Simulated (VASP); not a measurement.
# LiGaO (P6/mmm) in VASP: further runs

The runs below take LiGaO through single point, with PBE.

Everything below comes from runs of VASP 6.6.1. Logs are shortened: lines on timing, memory, paths and dates and some standing lists are left out, and cuts for length are marked.

## (1) The cell of the first run

It takes space group P6/mmm (No. 191, hexagonal). The conventional cell has a = 4.732 Å, b = 4.732 Å, c = 3.996 Å, α = 90.00°, β = 90.00°, γ = 120.00°. Li (site symmetry 6/mmm) has 2 Li at 2.00 Å within 2.6 Å. Within 2.6 Å of Li (site symmetry 6/mmm) lie 2 Li at 2.00 Å. Ga (site symmetry -6m2) has 2 O at 2.00 Å within 2.6 Å. O (site symmetry -6m2) has 2 Ga at 2.00 Å within 2.6 Å.

The cell was generated, and may not be a known phase.

## (2) Single point, PBE

Input file INCAR:

```
SYSTEM = LiGaO
ALGO = Fast ; EDIFF = 1E-7
ENCUT = 520 ; GGA = PE
ISIF = 2 ; ISMEAR = 0
LASPH = .TRUE. ; LCHARG = .FALSE.
LREAL = .FALSE. ; LWAVE = .FALSE.
NBANDS = 31 ; NELM = 80
PREC = Accurate ; SIGMA = 0.1
```

Input file KPOINTS:

```
k-points
0
G
  12 12 10
  0 0 0
```

Input file POSCAR:

```
LiGaO
1.0
    4.7315088985      0.0000000000      0.0000000000
   -2.3657544492      4.0976069043      0.0000000000
    0.0000000000      0.0000000000      3.9957842821
Li Ga O
2 2 2
Direct
    0.0000000000      0.0000000000      0.0000000000
    0.0000000000      0.0000000000      0.5000000000
    0.3333333333      0.6666666667      0.5000000000
    0.6666666667      0.3333333333      0.5000000000
    0.3333333333      0.6666666667      0.0000000000
    0.6666666667      0.3333333333      0.0000000000
```

Potentials or basis: VASP PAW PBE potentials, release 64 (Li_sv, Ga_d, O).

Command:

```bash
$ cat potpaw_PBE.64/Li_sv/POTCAR potpaw_PBE.64/Ga_d/POTCAR potpaw_PBE.64/O/POTCAR > POTCAR
$ mpirun -np 1 vasp_std > vasp.out
```

OUTCAR:

```text
SYSTEM = LiGaO
   EDIFF = 1E-7
   ENCUT = 520
   GGA = PE
   ISIF = 2
   ISMEAR = 0
   LASPH = .TRUE.
   LREAL = .FALSE.
   NELM = 80
   PREC = Accurate

 ion  position               nearest neighbor table
   1  0.000  0.000  0.000-   2 2.00   2 2.00
   2  0.000  0.000  0.500-   1 2.00   1 2.00   4 2.73   3 2.73   3 2.73   4 2.73   4 2.73   3 2.73

   3  0.333  0.667  0.500-   5 2.00   5 2.00   4 2.73   2 2.73   4 2.73   2 2.73   2 2.73   4 2.73

   4  0.667  0.333  0.500-   6 2.00   6 2.00   3 2.73   2 2.73   3 2.73   2 2.73   2 2.73   3 2.73

   5  0.333  0.667  0.000-   3 2.00   3 2.00
   6  0.667  0.333  0.000-   4 2.00   4 2.00

  LATTYP: Found a hexagonal cell.
 ALAT       =     4.7315088985
 C/A-ratio  =     0.8445052874

  Lattice vectors:

 A1 = (   4.7315088985,   0.0000000000,   0.0000000000)
 A2 = (  -2.3657544492,   4.0976069043,   0.0000000000)
 A3 = (   0.0000000000,   0.0000000000,   3.9957842821)

Analysis of symmetry for initial positions (statically):
=====================================================================
 Subroutine PRICEL returns:
 Original cell was already a primitive cell.

 Routine SETGRP: Setting up the symmetry group for a
 hexagonal supercell.

 Subroutine GETGRP returns: Found 24 space group operations
 (whereof 24 operations were pure point group operations)
 out of a pool of 24 trial point group operations.

The static configuration has the point symmetry D_6h.

Analysis of symmetry for dynamics (positions and initial velocities):
=====================================================================
 Subroutine PRICEL returns:
 Original cell was already a primitive cell.

 Routine SETGRP: Setting up the symmetry group for a
 hexagonal supercell.

 Subroutine GETGRP returns: Found 24 space group operations
 (whereof 24 operations were pure point group operations)
 out of a pool of 24 trial point group operations.

The dynamic configuration has the point symmetry D_6h.

 Subroutine INISYM returns: Found 24 space group operations
 (whereof 24 operations are pure point group operations),
 and found     1 'primitive' translations

----------------------------------------------------------------------------------------

                                     Primitive cell

  volume of cell :      77.4697

  direct lattice vectors                    reciprocal lattice vectors
     4.731508898  0.000000000  0.000000000     0.211349069  0.122022442  0.000000000
    -2.365754449  4.097606904  0.000000000     0.000000000  0.244044884  0.000000000
     0.000000000  0.000000000  3.995784282     0.000000000  0.000000000  0.250263760

  length of vectors
     4.731508898  4.731508898  3.995784282     0.244044884  0.244044884  0.250263760

  position of ions in fractional coordinates (direct lattice)
     0.000000000  0.000000000  0.000000000
     0.000000000  0.000000000  0.500000000
     0.333333333  0.666666667  0.500000000
     0.666666667  0.333333333  0.500000000
     0.333333333  0.666666667  0.000000000
     0.666666667  0.333333333  0.000000000

  ion indices of the primitive-cell ions
   primitive index   ion index
                 1           1
                 2           2
                 3           3
                 4           4
                 5           5
                 6           6

----------------------------------------------------------------------------------------

 KPOINTS: k-points

Automatic generation of k-mesh.
 Grid dimensions read from file:
 generate k-points for:   12   12   10

 Generating k-lattice:

  Cartesian coordinates                     Fractional coordinates (reciprocal lattice)
     0.017612422  0.010168537  0.000000000     0.083333333  0.000000000  0.000000000
     0.000000000  0.020337074  0.000000000     0.000000000  0.083333333  0.000000000
     0.000000000  0.000000000  0.025026376     0.000000000  0.000000000  0.100000000

  Length of vectors
     0.020337074  0.020337074  0.025026376

  Shift w.r.t. Gamma in fractional coordinates (k-lattice)
     0.000000000  0.000000000  0.000000000

 Subroutine IBZKPT returns following result:
 ===========================================

 Found    114 irreducible k-points:

 Following reciprocal coordinates:
            Coordinates               Weight
  0.000000  0.000000  0.000000      1.000000
  0.083333  0.000000  0.000000      6.000000
  0.166667  0.000000  0.000000      6.000000
  0.250000 -0.000000  0.000000      6.000000
  0.333333  0.000000  0.000000      6.000000
  0.416667  0.000000  0.000000      6.000000
[... 16 lines left out ...]
  0.250000 -0.000000  0.100000     12.000000
  0.333333  0.000000  0.100000     12.000000
 [... further k-points ...]
   k-points           NKPTS =    114   k-points in BZ     NKDIM =    114   number of bands    NBANDS=     31
   number of dos      NEDOS =    301   number of ions     NIONS =      6
   total plane-waves  NPLWV =  38880
   dimension x,y,z NGX =    36 NGY =   36 NGZ =   30
   dimension x,y,z NGXF=    72 NGYF=   72 NGZF=   60
   ions per type =               2   2   2
   NGX,Y,Z   is equivalent  to a cutoff of  12.65, 12.65, 12.48 a.u.
   NGXF,Y,Z  is equivalent  to a cutoff of  25.30, 25.30, 24.96 a.u.
 SYSTEM =  LiGaO
   PREC   = accura    normal or accurate (medium, high low for compatibility)
   ISTART =      0    job   : 0-new  1-cont  2-samecut
   ICHARG =      2    charge: 1-file 2-atom 10-const
   ISPIN  =      1    spin polarized calculation?
   LNONCOLLINEAR =      F non collinear calculations
   LSORBIT =      F    spin-orbit coupling
   LASPH  =      T    aspherical Exc in radial PAW
   ENCUT  =  520.0 eV  38.22 Ry    6.18 a.u.   8.80  8.80  7.43*2*pi/ulx,y,z
   NELM   =     80;   NELMIN=  2; NELMDL= -5     # of ELM steps
   EDIFF  = 0.1E-06   stopping-criterion for ELM
   LREAL  =      F    real-space projection
   EDIFFG = 0.1E-05   stopping-criterion for IOM
   NSW    =      0    number of steps for IOM
   IBRION =     -1    ionic relax: 0-MD 1-quasi-New 2-CG
   NFREE  =      0    steps in history (QN), initial steepest desc. (CG)
   ISIF   =      2    stress and relaxation
   ISYM   =      2    0-nonsym 1-usesym 2-fastsym
   POTIM  = 0.5000    time-step for ionic-motion
   TEBEG  =    0.0;   TEEND  =   0.0 temperature during run
   PSTRESS=    0.0 pullay stress
   NELECT =      44.0000    total number of electrons
   NUPDOWN=      -1.0000    fix difference up-down
   EMIN   =  10.00;   EMAX   =-10.00  energy-range for DOS
   EFERMI =   0.00;   METHOD = LEGACY
   ISMEAR =     0;   SIGMA  =   0.10  broadening in eV -4-tet -1-fermi 0-gaus
   EFERMI_NEDOS =   21; number of points for ismear=-14 and -15
   IALGO  =     68    algorithm
   IMIX   =      4    mixing-type and parameters
     AMIX     =   0.40;   BMIX     =  1.00
     AMIX_MAG =   1.60;   BMIX_MAG =  1.00
  volume/ion in A,a.u.               =      12.91        87.13
  Fermi-wavevector in a.u.,A,eV,Ry     =   1.355757  2.562008 25.008542  1.838076
  Thomas-Fermi vector in A             =   2.482817
   LORBIT       =      0    0 simple, 1 ext, 2 COOP (PROOUT), +10 PAW based schemes
   GGA     = PE    functional components
   LHFCALC =     F    Hartree Fock is set to
   AEXX    =    0.0000 exact exchange contribution
   IVDW    =     0    specifies the selected vdW correction
   LEPSILON=     F    determine dielectric tensor
   LRPA    =     F    only Hartree local field effects (RPA)
 non-spin polarized calculation
 RMM-DIIS sequential band-by-band and
 Gauss-broadening in eV      SIGMA  =   0.10
  energy-cutoff  :      520.00
  volume of cell :       77.47
 maximum number of plane-waves:      2106
 NGX is ok and might be reduce to    36
   NGX = 17   NGY = 17   NGZ = 15

 number of electron      43.9999995 magnetization

 Free energy of the ion-electron system (eV)
  ---------------------------------------------------
  ext. energy  EPLUGINS =         0.00000000
  ---------------------------------------------------
  free energy    TOTEN  =       -21.29234084 eV

  energy without entropy =      -21.28125607  energy(sigma->0) =      -21.28679846

 E-fermi :   3.5899     XC(G=0): -10.1464

 val. band max:        3.5753561418   @ k =   0.2500   0.1667   0.2000
 cond. band min:       3.6007708208   @ k =   0.2500   0.0833   0.3000
 fundamental gap:      0.0254146790
 Fermi energy:         3.5898849548

 k-point     1 :       0.0000    0.0000    0.0000
  band No.  band energies     occupation
      1     -44.2508      2.00000
      2     -43.8209      2.00000
      3     -14.3185      2.00000
      4     -13.5147      2.00000
      5     -10.7801      2.00000
      6     -10.7800      2.00000
[... 23 lines left out ...]
     30      13.9138      0.00000
     31      14.7718      0.00000

 k-point     2 :       0.0833    0.0000    0.0000
  band No.  band energies     occupation
      1     -44.2508      2.00000
      2     -43.8209      2.00000
      3     -14.3068      2.00000
      4     -13.5270      2.00000
      5     -10.7915      2.00000
      6     -10.7887      2.00000
[... 23 lines left out ...]
     30      13.9222      0.00000
     31      14.2226      0.00000

 k-point     3 :       0.1667    0.0000    0.0000
  band No.  band energies     occupation
      1     -44.2508      2.00000
      2     -43.8209      2.00000
      3     -14.2726      2.00000
      4     -13.5627      2.00000
      5     -10.8137      2.00000
      6     -10.8081      2.00000
[... 23 lines left out ...]
     30      13.7779      0.00000
     31      14.0469      0.00000

 k-point     4 :       0.2500   -0.0000    0.0000
  band No.  band energies     occupation
      1     -44.2507      2.00000
      2     -43.8209      2.00000
      3     -14.2190      2.00000
      4     -13.6184      2.00000
      5     -10.8354      2.00000
      6     -10.8289      2.00000
[... 23 lines left out ...]
     30      13.4749      0.00000
     31      13.6991      0.00000

 k-point     5 :       0.3333    0.0000    0.0000
  band No.  band energies     occupation
      1     -44.2507      2.00000
      2     -43.8210      2.00000
      3     -14.1528      2.00000
      4     -13.6867      2.00000
      5     -10.8524      2.00000
      6     -10.8460      2.00000
[... 23 lines left out ...]
     30      13.3528      0.00000
     31      13.4046      0.00000
[... 542 lines left out ...]
     30      12.9728      0.00000
     31      14.4348      0.00000

 k-point    22 :       0.1667    0.0000    0.1000
  band No.  band energies     occupation
      1     -44.2452      2.00000
      2     -43.8267      2.00000
      3     -14.2315      2.00000
      4     -13.5185      2.00000
      5     -10.8136      2.00000
      6     -10.8080      2.00000
[... 23 lines left out ...]
     30      12.9224      0.00000
     31      14.1980      0.00000

 k-point    23 :       0.2500   -0.0000    0.1000
  band No.  band energies     occupation
      1     -44.2452      2.00000
      2     -43.8267      2.00000
      3     -14.1778      2.00000
      4     -13.5745      2.00000
      5     -10.8352      2.00000
      6     -10.8289      2.00000
[... 23 lines left out ...]
     30      12.8239      0.00000
     31      13.7933      0.00000

 k-point    24 :       0.3333    0.0000    0.1000
  band No.  band energies     occupation
      1     -44.2452      2.00000
      2     -43.8267      2.00000
      3     -14.1114      2.00000
      4     -13.6432      2.00000
      5     -10.8522      2.00000
      6     -10.8461      2.00000
[... 23 lines left out ...]
     30      12.6596      0.00000
     31      13.1429      0.00000

 [... further k-points ...]

------------------------ aborting loop because EDIFF is reached ----------------------------------------

  FORCE on cell =-STRESS in cart. coord.  units (eV):
  Direction    XX          YY          ZZ          XY          YZ          ZX
  --------------------------------------------------------------------------------------
  -------------------------------------------------------------------------------------
  Total       -0.0668236     -0.0668236      0.3070947     -0.0000000     -0.0000000     -0.0000000
  in kB       -1.3820015     -1.3820015      6.3511292     -0.0000000     -0.0000000     -0.0000000
  external PRESSURE =       1.1957088 kB  Pullay stress =       0.0000000 kB

 VOLUME and BASIS-vectors are now :
 -----------------------------------------------------------------------------
  energy-cutoff  :      520.00
  volume of cell :       77.47
      direct lattice vectors                 reciprocal lattice vectors
     4.731508898  0.000000000  0.000000000     0.211349069  0.122022442  0.000000000
    -2.365754449  4.097606904  0.000000000     0.000000000  0.244044884  0.000000000
     0.000000000  0.000000000  3.995784282     0.000000000  0.000000000  0.250263760

 POSITION                                       TOTAL-FORCE (eV/Angst)
 -----------------------------------------------------------------------------------
      0.00000      0.00000      0.00000         0.000000      0.000000     -0.000000
      0.00000      0.00000      1.99789         0.000000      0.000000     -0.000000
     -0.00000      2.73174      1.99789        -0.000000      0.000000     -0.000000
      2.36575      1.36587      1.99789         0.000000      0.000000      0.000000
     -0.00000      2.73174      0.00000        -0.000000     -0.000000      0.000000
      2.36575      1.36587      0.00000         0.000000      0.000000     -0.000000
 -----------------------------------------------------------------------------------
    total drift:                                0.000000      0.000000     -0.000000

  FREE ENERGIE OF THE ION-ELECTRON SYSTEM (eV)
  ---------------------------------------------------
  free  energy   TOTEN  =       -21.2923408413 eV

  energy  without entropy=      -21.2812560741  energy(sigma->0) =      -21.28679846
```

It took 20 min on 1 thread of Oxide Virtual Turin-like, shared host; peak memory 0.32 GiB.

What came out:

```
Free energy            : -21.2923 eV
Band gap on the k mesh : zero (bands 22 and 23 overlap by 2.70 eV)
```

Caveat: the cutoff is under 1.25 times the usual one of these potentials, so pressure, stress and relaxed cells hold a basis-set (Pulay) error.

(Part 1 of 2 ends here.)

The gap in the log of VASP goes by the Fermi energy; the results here count the filled bands.